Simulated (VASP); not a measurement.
Here is a VASP 6.6.1 calculation.

The input POSCAR:

```
Cs3Tl2Cl9
1.0
    6.4667376742      3.7335727370      6.1793783479
   -6.4667376742      3.7335727370      6.1793783479
    0.0000000000     -7.4671454740      6.1793783479
Cs Tl Cl
6 4 18
Direct
    0.0878608800      0.4121391200      0.7500000000
    0.7500000000      0.0878608800      0.4121391200
    0.4121391200      0.7500000000      0.0878608800
    0.9121391200      0.5878608800      0.2500000000
    0.2500000000      0.9121391200      0.5878608800
    0.5878608800      0.2500000000      0.9121391200
    0.6491803900      0.6491803900      0.6491803900
    0.3508196100      0.3508196100      0.3508196100
    0.1491803900      0.1491803900      0.1491803900
    0.8508196100      0.8508196100      0.8508196100
    0.5938936100      0.9061063900      0.7500000000
    0.7500000000      0.5938936100      0.9061063900
    0.9061063900      0.7500000000      0.5938936100
    0.4061063900      0.0938936100      0.2500000000
    0.2500000000      0.4061063900      0.0938936100
    0.0938936100      0.2500000000      0.4061063900
    0.4160452600      0.5869422400      0.7640557500
    0.7640557500      0.4160452600      0.5869422400
    0.5869422400      0.7640557500      0.4160452600
    0.5839547400      0.4130577600      0.2359442500
    0.2359442500      0.5839547400      0.4130577600
    0.4130577600      0.2359442500      0.5839547400
    0.2640557500      0.0869422400      0.9160452600
    0.0869422400      0.9160452600      0.2640557500
    0.9160452600      0.2640557500      0.0869422400
    0.7359442500      0.9130577600      0.0839547400
    0.9130577600      0.0839547400      0.7359442500
    0.0839547400      0.7359442500      0.9130577600
```

Contents of INCAR.step1:

```
SYSTEM = Cs3Tl2Cl9
  PREC = Accurate
  ENCUT = 520
  ISMEAR = -1
  SIGMA = 0.02
  LREAL = Auto
  LASPH = .True.
  NELM = 100
  NBANDS = 136
  GGA = PE
  ALGO = Normal
  EDIFF = 1E-4
  LWAVE = .True.
  LCHARG = .False.
  LUSENCCL = .False.
```

File INCAR.step2:

```
SYSTEM = Cs3Tl2Cl9
  PREC = Accurate
  ENCUT = 520
  EDIFF = 1E-8
  ISMEAR = -1
  SIGMA = 0.02
  LREAL = Auto
  LASPH = .True.
  NELM = 100
  ALGO = Normal
  ISIF = 2
  LWAVE = .False.
  LCHARG = .False.
  METAGGA = R2SCAN
  LMIXTAU = .True.
  LEFG = .True.
  NBANDS = 136
  ISTART = 1
  LUSENCCL = .False.
```

The input KPOINTS:

```
regular mesh
0
Gamma
  3 3 3
  0 0 0
```

Potentials or basis: VASP PAW PBE potentials, release 64 (Cs_sv, Tl_d, Cl).

The run is started by

```bash
$ cat potpaw_PBE.64/Cs_sv/POTCAR potpaw_PBE.64/Tl_d/POTCAR potpaw_PBE.64/Cl/POTCAR > POTCAR
$ cp INCAR.step1 INCAR
$ mpirun -np 1 vasp_std > vasp.out
$ cp INCAR.step2 INCAR
$ mpirun -np 1 vasp_std > vasp.out
```

Task: Predict the band gap on the k mesh.

Result: 2.63 eV (least direct gap 2.65 eV).

Task: What does it give for the largest force?

Result: 0.020 eV/Å.

Electric field gradients, principal values (V/Å²):
| atom | least | middle | greatest (by size) |
| --- | --- | --- | --- |
| 1 Cs | -2.471 | -9.998 | 12.469 |
| 2 Cs | -2.471 | -9.998 | 12.469 |
| 3 Cs | -2.471 | -9.998 | 12.469 |
| 4 Cs | -2.471 | -9.998 | 12.469 |
| 5 Cs | -2.471 | -9.998 | 12.469 |
| 6 Cs | -2.471 | -9.998 | 12.469 |
| 7 Tl | -60.495 | -60.495 | 120.989 |
| 8 Tl | -60.495 | -60.495 | 120.989 |
| 9 Tl | -60.495 | -60.495 | 120.989 |
| 10 Tl | -60.495 | -60.495 | 120.989 |
| 11 Cl | 40.055 | 54.247 | -94.302 |
| 12 Cl | 40.055 | 54.247 | -94.302 |
| 13 Cl | 40.055 | 54.247 | -94.302 |
| 14 Cl | 40.055 | 54.247 | -94.302 |
| 15 Cl | 40.055 | 54.247 | -94.302 |
| 16 Cl | 40.055 | 54.247 | -94.302 |
| 17 Cl | -79.588 | -92.649 | 172.237 |
| 18 Cl | -79.588 | -92.649 | 172.237 |
| 19 Cl | -79.588 | -92.649 | 172.237 |
| 20 Cl | -79.588 | -92.649 | 172.237 |
| 21 Cl | -79.588 | -92.649 | 172.237 |
| 22 Cl | -79.588 | -92.649 | 172.237 |
| 23 Cl | -79.588 | -92.649 | 172.237 |
| 24 Cl | -79.588 | -92.649 | 172.237 |
| 25 Cl | -79.588 | -92.649 | 172.237 |
| 26 Cl | -79.588 | -92.649 | 172.237 |
| 27 Cl | -79.588 | -92.649 | 172.237 |
| 28 Cl | -79.588 | -92.649 | 172.237 |

Caveat: without QUAD_EFG the Cq values of the log hold for a quadrupole moment of 1 mb, not for the nuclei; the PAW data sets were made with another functional, which shifts forces and pressure a little; spin-orbit coupling is left out, which moves the levels of the heavy elements. A k mesh can miss the band edges.

Cost: the VASP run behind this (28 atoms in its input) took 5.7 min (wall time) on one NVIDIA H100 GPU, with one MPI rank of AMD EPYC 7R13 (Zen 3). The host and GPU were shared, so the time is rough.
